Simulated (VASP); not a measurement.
# TiCo (Pm-3m) in VASP: single point with PBE

Aim: the single point of TiCo with PBE.

Program: VASP 6.6.1. These are calculated values, not measurements. Logs are shortened: lines on timing, memory, paths and dates and some standing lists are left out, and cuts for length are marked.

## Step 1: The cell of the first run

The structure is cubic, space group Pm-3m (No. 221). The conventional cell has a = 2.986 Å, b = 2.986 Å, c = 2.986 Å, α = 90.00°, β = 90.00°, γ = 90.00°. Ti (site symmetry m-3m) has 8 Co at 2.59 Å and 6 Ti at 2.99 Å within 3.4 Å. Within 3.4 Å of Co (site symmetry m-3m) lie 8 Ti at 2.59 Å and 6 Co at 2.99 Å.

## Step 2: Single point, PBE, collinear spin, ferromagnetic start

INCAR

```
SYSTEM = TiCo
PREC     = Accurate       ! precision mode
ENCUT    = 520            ! plane-wave cutoff, eV
EDIFF    = 1E-7           ! SCF threshold, eV
ISMEAR   = -1             ! smearing method
SIGMA    = 0.03           ! smearing width, eV
LREAL    = .FALSE.        ! projectors in reciprocal space
LASPH    = .TRUE.         ! aspherical terms in the spheres
NELM     = 150            ! most SCF steps
ALGO     = Normal         ! electronic algorithm
ISIF     = 2              ! what is computed and relaxed
LWAVE    = .FALSE.        ! write WAVECAR
LCHARG   = .FALSE.        ! write CHGCAR
ISPIN    = 2              ! spin polarisation
MAGMOM   = 0 0 -1 -1      ! initial moments
LORBIT   = 11             ! projections on sites
LMAXMIX  = 4              ! l up to which the mixer works
GGA      = PE             ! functional
NBANDS   = 33             ! bands
```

KPOINTS

```
Automatic mesh
0
G
  8 12 8
  0 0 0
```

POSCAR

```
TiCo
1.0
    0.0000000000      2.9861109900      2.9861109900
    2.9861109900      0.0000000000      0.0000000000
    0.0000000000      2.9861109900     -2.9861109900
Ti Co
2 2
Direct
    0.0000000000      0.0000000000      0.0000000000
    0.5000000000      0.0000000000      0.5000000000
    0.5000000000      0.5000000000      0.0000000000
    0.0000000000      0.5000000000      0.5000000000
```

Potentials or basis: VASP PAW PBE potentials, release 64 (Ti_sv, Co).

On the command line:

```sh
cat potpaw_PBE.64/Ti_sv/POTCAR potpaw_PBE.64/Co/POTCAR > POTCAR
mpirun -np 1 vasp_std > vasp.out
```

OUTCAR:

```text
SYSTEM = TiCo
   PREC = Accurate
   ENCUT = 520
   EDIFF = 1E-7
   ISMEAR = -1
   LREAL = .FALSE.
   LASPH = .TRUE.
   NELM = 150
   ISIF = 2
   ISPIN = 2
   LORBIT = 11
   GGA = PE

 ion  position               nearest neighbor table
   1  0.000  0.000  0.000-   3 2.59   4 2.59   4 2.59   3 2.59   4 2.59   4 2.59   3 2.59   3 2.59

   2  0.500  0.000  0.500-   3 2.59   4 2.59   3 2.59   3 2.59   4 2.59   3 2.59   4 2.59   4 2.59

   3  0.500  0.500  0.000-   1 2.59   2 2.59   2 2.59   1 2.59   2 2.59   2 2.59   1 2.59   1 2.59
                             4 2.99   4 2.99   4 2.99   4 2.99
   4  0.000  0.500  0.500-   1 2.59   2 2.59   1 2.59   1 2.59   2 2.59   1 2.59   2 2.59   2 2.59
                             3 2.99   3 2.99   3 2.99   3 2.99

  LATTYP: Found a simple tetragonal cell.
 ALAT       =     4.2229986608
 C/A-ratio  =     0.7071067812

  Lattice vectors:

 A1 = (   0.0000000000,  -2.9861109900,  -2.9861109900)
 A2 = (   0.0000000000,   2.9861109900,  -2.9861109900)
 A3 = (   2.9861109900,   0.0000000000,   0.0000000000)

Analysis of symmetry for initial positions (statically):
=====================================================================
 Subroutine PRICEL returns following result:

  LATTYP: Found a simple cubic cell.
 ALAT       =     2.9861109900

  Lattice vectors:

 A1 = (   0.0000000000,   0.0000000000,   2.9861109900)
 A2 = (   2.9861109900,   0.0000000000,   0.0000000000)
 A3 = (   0.0000000000,   2.9861109900,   0.0000000000)

   2 primitive cells build up your supercell.

 Routine SETGRP: Setting up the symmetry group for a
 simple tetragonal supercell.

 Subroutine GETGRP returns: Found 16 space group operations
 (whereof 16 operations were pure point group operations)
 out of a pool of 16 trial point group operations.

The static configuration has the point symmetry D_4h.

Analysis of symmetry for dynamics (positions and initial velocities):
=====================================================================
 Subroutine PRICEL returns following result:

  LATTYP: Found a simple cubic cell.
 ALAT       =     2.9861109900

  Lattice vectors:

 A1 = (   0.0000000000,   0.0000000000,   2.9861109900)
 A2 = (   2.9861109900,   0.0000000000,   0.0000000000)
 A3 = (   0.0000000000,   2.9861109900,   0.0000000000)

   2 primitive cells build up your supercell.

 Routine SETGRP: Setting up the symmetry group for a
 simple tetragonal supercell.

 Subroutine GETGRP returns: Found 16 space group operations
 (whereof 16 operations were pure point group operations)
 out of a pool of 16 trial point group operations.

The dynamic configuration has the point symmetry D_4h.

Analysis of structural, dynamic, and magnetic symmetry:
=====================================================================
 Subroutine PRICEL returns following result:

  LATTYP: Found a simple cubic cell.
 ALAT       =     2.9861109900

  Lattice vectors:

 A1 = (   0.0000000000,   0.0000000000,   2.9861109900)
 A2 = (   2.9861109900,   0.0000000000,   0.0000000000)
 A3 = (   0.0000000000,   2.9861109900,   0.0000000000)

   2 primitive cells build up your supercell.

 Routine SETGRP: Setting up the symmetry group for a
 simple tetragonal supercell.

 Subroutine GETGRP returns: Found 16 space group operations
 (whereof 16 operations were pure point group operations)
 out of a pool of 16 trial point group operations.

The overall configuration has the point symmetry D_4h.

 Subroutine INISYM returns: Found 16 space group operations
 (whereof 16 operations are pure point group operations),
 and found     2 'primitive' translations

----------------------------------------------------------------------------------------

                                     Primitive cell

  volume of cell :      26.6267

  direct lattice vectors                    reciprocal lattice vectors
     0.000000000  0.000000000  2.986110990     0.000000000  0.000000000  0.334883735
     2.986110990  0.000000000  0.000000000     0.334883735  0.000000000  0.000000000
     0.000000000  2.986110990  0.000000000     0.000000000  0.334883735  0.000000000

  length of vectors
     2.986110990  2.986110990  2.986110990     0.334883735  0.334883735  0.334883735

  position of ions in fractional coordinates (direct lattice)
     0.000000000  0.000000000  0.000000000
     0.500000000  0.500000000  0.500000000

  ion indices of the primitive-cell ions
   primitive index   ion index
                 1           1
                 2           3

----------------------------------------------------------------------------------------

 KPOINTS: Automatic mesh

Automatic generation of k-mesh.
 Grid dimensions read from file:
 generate k-points for:    8   12    8

 Generating k-lattice:

  Cartesian coordinates                     Fractional coordinates (reciprocal lattice)
     0.000000000  0.020930233  0.020930233     0.125000000  0.000000000  0.000000000
     0.027906978  0.000000000  0.000000000     0.000000000  0.083333333  0.000000000
     0.000000000  0.020930233 -0.020930233     0.000000000  0.000000000  0.125000000

  Length of vectors
     0.029599820  0.027906978  0.029599820

  Shift w.r.t. Gamma in fractional coordinates (k-lattice)
     0.000000000  0.000000000  0.000000000

 Subroutine IBZKPT returns following result:
 ===========================================

 Found    105 irreducible k-points:

 Following reciprocal coordinates:
            Coordinates               Weight
  0.000000  0.000000  0.000000      1.000000
  0.125000  0.000000  0.000000      4.000000
  0.250000  0.000000  0.000000      4.000000
  0.375000  0.000000  0.000000      4.000000
  0.500000  0.000000  0.000000      2.000000
  0.000000  0.083333  0.000000      2.000000
[... 16 lines left out ...]
  0.250000  0.333333  0.000000      8.000000
  0.375000  0.333333  0.000000      8.000000
 [... further k-points ...]
   k-points           NKPTS =    105   k-points in BZ     NKDIM =    105   number of bands    NBANDS=     33
   number of dos      NEDOS =    301   number of ions     NIONS =      4
   total plane-waves  NPLWV =  24576
   dimension x,y,z NGX =    32 NGY =   24 NGZ =   32
   dimension x,y,z NGXF=    64 NGYF=   48 NGZF=   64
   ions per type =               2   2
   NGX,Y,Z   is equivalent  to a cutoff of  12.60, 13.36, 12.60 a.u.
   NGXF,Y,Z  is equivalent  to a cutoff of  25.19, 26.72, 25.19 a.u.
 SYSTEM =  TiCo
   PREC   = accura    normal or accurate (medium, high low for compatibility)
   ISTART =      0    job   : 0-new  1-cont  2-samecut
   ICHARG =      2    charge: 1-file 2-atom 10-const
   ISPIN  =      2    spin polarized calculation?
   LNONCOLLINEAR =      F non collinear calculations
   LSORBIT =      F    spin-orbit coupling
   LASPH  =      T    aspherical Exc in radial PAW
   ENCUT  =  520.0 eV  38.22 Ry    6.18 a.u.   7.85  5.55  7.85*2*pi/ulx,y,z
   NELM   =    150;   NELMIN=  2; NELMDL= -5     # of ELM steps
   EDIFF  = 0.1E-06   stopping-criterion for ELM
   LREAL  =      F    real-space projection
   EDIFFG = 0.1E-05   stopping-criterion for IOM
   NSW    =      0    number of steps for IOM
   IBRION =     -1    ionic relax: 0-MD 1-quasi-New 2-CG
   NFREE  =      0    steps in history (QN), initial steepest desc. (CG)
   ISIF   =      2    stress and relaxation
   ISYM   =      2    0-nonsym 1-usesym 2-fastsym
   POTIM  = 0.5000    time-step for ionic-motion
   TEBEG  =    0.0;   TEEND  =   0.0 temperature during run
   PSTRESS=    0.0 pullay stress
   NELECT =      42.0000    total number of electrons
   NUPDOWN=      -1.0000    fix difference up-down
   EMIN   =  10.00;   EMAX   =-10.00  energy-range for DOS
   EFERMI =   0.00;   METHOD = LEGACY
   ISMEAR =    -1;   SIGMA  =   0.03  broadening in eV -4-tet -1-fermi 0-gaus
   EFERMI_NEDOS =   21; number of points for ismear=-14 and -15
   IALGO  =     38    algorithm
   IMIX   =      4    mixing-type and parameters
     AMIX     =   0.40;   BMIX     =  1.00
     AMIX_MAG =   1.60;   BMIX_MAG =  1.00
  volume/ion in A,a.u.               =      13.31        89.84
  Fermi-wavevector in a.u.,A,eV,Ry     =   1.512546  2.858298 31.127355  2.287796
  Thomas-Fermi vector in A             =   2.622456
   LORBIT       =     11    0 simple, 1 ext, 2 COOP (PROOUT), +10 PAW based schemes
   GGA     = PE    functional components
   LHFCALC =     F    Hartree Fock is set to
   AEXX    =    0.0000 exact exchange contribution
   IVDW    =     0    specifies the selected vdW correction
   LEPSILON=     F    determine dielectric tensor
   LRPA    =     F    only Hartree local field effects (RPA)
 spin polarized calculation
  energy-cutoff  :      520.00
  volume of cell :       53.25
 maximum number of plane-waves:      1459
 NGX is ok and might be reduce to    32

 number of electron      41.9999971 magnetization      -1.7468360

 Free energy of the ion-electron system (eV)
  ---------------------------------------------------
  ext. energy  EPLUGINS =         0.00000000
  ---------------------------------------------------
  free energy    TOTEN  =       -31.35736697 eV

  energy without entropy =      -31.34742726  energy(sigma->0) =      -31.35239711

 E-fermi :   9.9503     XC(G=0): -12.5751

 val. band max:        9.9472764850   @ k =   0.2500   0.5000   0.0000
 cond. band min:       9.9539059016   @ k =   0.1250   0.1667   0.1250
 fundamental gap:      0.0066294166
 Fermi energy:         9.9503002989

 spin component 1

 k-point     1 :       0.0000    0.0000    0.0000
  band No.  band energies     occupation
      1     -47.2318      1.00000
      2     -47.1711      1.00000
      3     -23.5787      1.00000
      4     -23.5787      1.00000
      5     -23.3251      1.00000
      6     -23.3251      1.00000
[... 25 lines left out ...]
     32      18.3089      0.00000
     33      18.7891      0.00000

 k-point     2 :       0.1250    0.0000    0.0000
  band No.  band energies     occupation
      1     -47.2294      1.00000
      2     -47.1733      1.00000
      3     -23.5710      1.00000
      4     -23.5692      1.00000
      5     -23.3369      1.00000
      6     -23.3349      1.00000
[... 25 lines left out ...]
     32      18.4180      0.00000
     33      18.5885      0.00000
[... 754 lines left out ...]
     32      17.1454      0.00000
     33      18.0824      0.00000

 k-point    24 :       0.3750    0.3333    0.0000
  band No.  band energies     occupation
      1     -47.1897      1.00000
      2     -47.1672      1.00000
      3     -23.5276      1.00000
      4     -23.5013      1.00000
      5     -23.4844      1.00000
      6     -23.4814      1.00000
[... 25 lines left out ...]
     32      17.3826      0.00000
     33      17.9630      0.00000

 [... further k-points ...]

 spin component 2

 k-point     1 :       0.0000    0.0000    0.0000
  band No.  band energies     occupation
      1     -47.2272      1.00000
      2     -47.1671      1.00000
      3     -23.5706      1.00000
      4     -23.5706      1.00000
      5     -23.3198      1.00000
      6     -23.3198      1.00000
[... 25 lines left out ...]
     32      18.1343      0.00000
     33      18.7121      0.00000

 k-point     2 :       0.1250    0.0000    0.0000
  band No.  band energies     occupation
      1     -47.2248      1.00000
      2     -47.1693      1.00000
      3     -23.5630      1.00000
      4     -23.5612      1.00000
      5     -23.3314      1.00000
      6     -23.3295      1.00000
[... 25 lines left out ...]
     32      18.2584      0.00000
     33      18.5586      0.00000
[... 754 lines left out ...]
     32      17.0739      0.00000
     33      17.9622      0.00000

 k-point    24 :       0.3750    0.3333    0.0000
  band No.  band energies     occupation
      1     -47.1855      1.00000
      2     -47.1632      1.00000
      3     -23.5199      1.00000
      4     -23.4938      1.00000
      5     -23.4773      1.00000
      6     -23.4743      1.00000
[... 25 lines left out ...]
     32      17.3002      0.00000
     33      17.8800      0.00000

 [... further k-points ...]
[... 5 lines left out ...]
  --------------------------------------------------------------------------------------
  -------------------------------------------------------------------------------------
  Total       -0.3379555     -0.1631545     -0.1631545     -0.0000000      0.0000000     -0.0000000
  in kB      -10.1676888     -4.9086466     -4.9086466     -0.0000000      0.0000000     -0.0000000
  external PRESSURE =      -6.6616606 kB  Pullay stress =       0.0000000 kB

 VOLUME and BASIS-vectors are now :
 -----------------------------------------------------------------------------
  energy-cutoff  :      520.00
  volume of cell :       53.25
      direct lattice vectors                 reciprocal lattice vectors
     0.000000000  2.986110990  2.986110990     0.000000000  0.167441867  0.167441867
     2.986110990  0.000000000  0.000000000     0.334883735  0.000000000  0.000000000
     0.000000000  2.986110990 -2.986110990     0.000000000  0.167441867 -0.167441867

 POSITION                                       TOTAL-FORCE (eV/Angst)
 -----------------------------------------------------------------------------------
      0.00000      0.00000      0.00000         0.000000      0.000000      0.000000
      0.00000      2.98611      0.00000         0.000000      0.000000     -0.000000
      1.49306      1.49306      1.49306        -0.000000     -0.000000      0.000000
      1.49306      1.49306     -1.49306        -0.000000     -0.000000     -0.000000
 -----------------------------------------------------------------------------------
    total drift:                               -0.000000     -0.000000      0.000000

  FREE ENERGIE OF THE ION-ELECTRON SYSTEM (eV)
  ---------------------------------------------------
  free  energy   TOTEN  =       -31.3573669662 eV

  energy  without entropy=      -31.3474272565  energy(sigma->0) =      -31.35239711

 total charge

# of ion       s       p       d       tot
------------------------------------------
    1        2.247   6.180   1.858  10.285
    2        2.247   6.180   1.858  10.285
    3        0.526   0.460   7.301   8.287
    4        0.526   0.460   7.301   8.287
--------------------------------------------------
tot          5.546  13.281  18.317  37.145

 magnetization (x)

# of ion       s       p       d       tot
------------------------------------------
    1        0.002   0.013   0.008   0.024
    2        0.002   0.013   0.008   0.024
    3       -0.028   0.006  -0.926  -0.948
    4       -0.028   0.006  -0.926  -0.948
--------------------------------------------------
tot         -0.052   0.039  -1.835  -1.847
```

Run time: 4.4 min. Hardware: 1 thread of AMD EPYC 9R45 (Zen 5), shared host; peak memory 0.34 GiB.

What came out:

```yaml
Free_energy: -31.3574 eV
Pressure: -0.7 GPa
Net_moment: -1.75 μB per cell
Site_moments: Ti +0.02; Co -0.95 μB
Valence_electrons_inside_the_program's_atomic_spheres: Ti 10.29; Co 8.29
```
